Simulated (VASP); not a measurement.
Input of a VASP 6.6.1 run:

Contents of INCAR:

```
SYSTEM = H
PREC = Accurate ; ENCUT = 1000
EDIFF = 1E-8 ; ISMEAR = -1
SIGMA = 0.05 ; LREAL = .FALSE.
LASPH = .TRUE. ; NELM = 120
ALGO = Normal ; ISIF = 2
LWAVE = .FALSE. ; LCHARG = .FALSE.
GGA = PE ; LEFG = .TRUE.
NBANDS = 8 ; GGA_COMPAT = .FALSE.
```

Contents of KPOINTS:

```
regular mesh
0
G
  14 14 14
  0 0 0
```

File POSCAR:

```
H
1.0
    0.0000000000      1.5059440058      1.5059440058
    1.5059440058      0.0000000000      1.5059440058
    1.5059440058      1.5059440058      0.0000000000
H
2
Direct
    0.0000000000      0.0000000000      0.0000000000
    0.2666008828      0.2666008828      0.2333991172
```

Potentials or basis: VASP PAW PBE potentials, release 64 (H_h).

Command:

```sh
$ cat potpaw_PBE.64/H_h/POTCAR > POTCAR
$ mpirun -np 1 vasp_std > vasp.out
```

Task: Predict the largest force.

Result: 0.215 eV/Å.

Task: Estimate the pressure.

Result: -0.1 GPa.

Stress tensor (GPa, compression positive):
```
-0.13  7.29  0.00
 7.29 -0.13  0.00
 0.00  0.00  0.11
```

Caveat: the cell differs from its parent crystal (atom 2 (H) moved by [0.0, 0.0, 0.05] A); the nearest neighbours stand farther apart than a usual bond; without QUAD_EFG the Cq values of the log hold for a quadrupole moment of 1 mb, not for the nuclei.

The VASP run behind this (2 atoms in its input) needed 1.8 min (wall time) on one MPI rank of AMD EPYC 7R43 (Zen 3). The host was shared, so the time is rough.
